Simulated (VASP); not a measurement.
Here is a VASP 6.6.1 calculation.

Contents of INCAR:

```
PREC = Accurate
ENCUT = 520
EDIFF = 1E-6
ISMEAR = 0
SIGMA = 0.01
LREAL = Auto
LASPH = T
NELM = 120
ALGO = Normal
ISIF = 2
LWAVE = F
LCHARG = F
GGA = PE
NBANDS = 268
NELECT = 470.0
GGA_COMPAT = F
```

File KPOINTS:

```
Automatic mesh
0
Gamma
  1 1 1
  0.25 0.25 0.25
```

The input POSCAR:

```
Mo18S35F
1.0
    9.3669867963      0.0000000847      0.0000000000
   -4.6834934715      8.1120484801      0.0000000000
    0.0000000000      0.0000000000     12.0827026882
Mo S F
18 35 1
Direct
    0.2222222211      0.1111111089      0.2500000000
    0.1111111111      0.2222222189      0.7500000000
    0.2222222178      0.4444444422      0.2500000000
    0.1111111111      0.5555555589      0.7500000000
    0.2222222211      0.7777777789      0.2500000000
    0.1111111111      0.8888888889      0.7500000000
    0.5555555578      0.1111111122      0.2500000000
    0.4444444411      0.2222222189      0.7500000000
    0.5555555578      0.4444444422      0.2500000000
    0.4444444444      0.5555555556      0.7500000000
    0.5555555578      0.7777777822      0.2500000000
    0.4444444411      0.8888888889      0.7500000000
    0.8888888878      0.1111111122      0.2500000000
    0.7777777778      0.2222222222      0.7500000000
    0.8888888878      0.4444444422      0.2500000000
    0.7777777811      0.5555555589      0.7500000000
    0.8888888911      0.7777777789      0.2500000000
    0.7777777811      0.8888888889      0.7500000000
    0.2222222211      0.1111111089      0.6213714200
    0.1111111111      0.2222222189      0.3786285800
    0.2222222211      0.1111111089      0.8786285800
    0.1111111111      0.2222222189      0.1213714200
    0.2222222178      0.4444444422      0.6213714200
    0.1111111111      0.5555555589      0.3786285800
    0.2222222178      0.4444444422      0.8786285800
    0.1111111111      0.5555555589      0.1213714200
    0.2222222211      0.7777777789      0.6213714200
    0.1111111111      0.8888888889      0.3786285800
    0.2222222211      0.7777777789      0.8786285800
    0.1111111111      0.8888888889      0.1213714200
    0.5555555578      0.1111111122      0.6213714200
    0.4444444411      0.2222222189      0.3786285800
    0.5555555578      0.1111111122      0.8786285800
    0.4444444411      0.2222222189      0.1213714200
    0.5555555578      0.4444444422      0.6213714200
    0.5555555578      0.4444444422      0.8786285800
    0.4444444444      0.5555555556      0.1213714200
    0.5555555578      0.7777777822      0.6213714200
    0.4444444411      0.8888888889      0.3786285800
    0.5555555578      0.7777777822      0.8786285800
    0.4444444411      0.8888888889      0.1213714200
    0.8888888878      0.1111111122      0.6213714200
    0.7777777778      0.2222222222      0.3786285800
    0.8888888878      0.1111111122      0.8786285800
    0.7777777778      0.2222222222      0.1213714200
    0.8888888878      0.4444444422      0.6213714200
    0.7777777811      0.5555555589      0.3786285800
    0.8888888878      0.4444444422      0.8786285800
    0.7777777811      0.5555555589      0.1213714200
    0.8888888911      0.7777777789      0.6213714200
    0.7777777811      0.8888888889      0.3786285800
    0.8888888911      0.7777777789      0.8786285800
    0.7777777811      0.8888888889      0.1213714200
    0.4444444444      0.5555555556      0.3786285800
```

Potentials or basis: VASP PAW PBE potentials, release 64 (Mo_sv, S, F).

Launch:

```sh
$ cat potpaw_PBE.64/Mo_sv/POTCAR potpaw_PBE.64/S/POTCAR potpaw_PBE.64/F/POTCAR > POTCAR
$ mpirun -np 1 vasp_std > vasp.out
```

(1) Estimate the largest force.

Answers

(1) 0.752 eV/Å.

Caveat: the k points lie up to 0.77 Å⁻¹ apart; the cell carries a net charge on a neutralising background, which shifts energy and pressure.

Run time: the PBE single point behind this (54 atoms in its input) took 13 min of wall time on one MPI rank of Intel Xeon Platinum 8259CL (Skylake/Cascade Lake). The host was shared, so the time is rough.
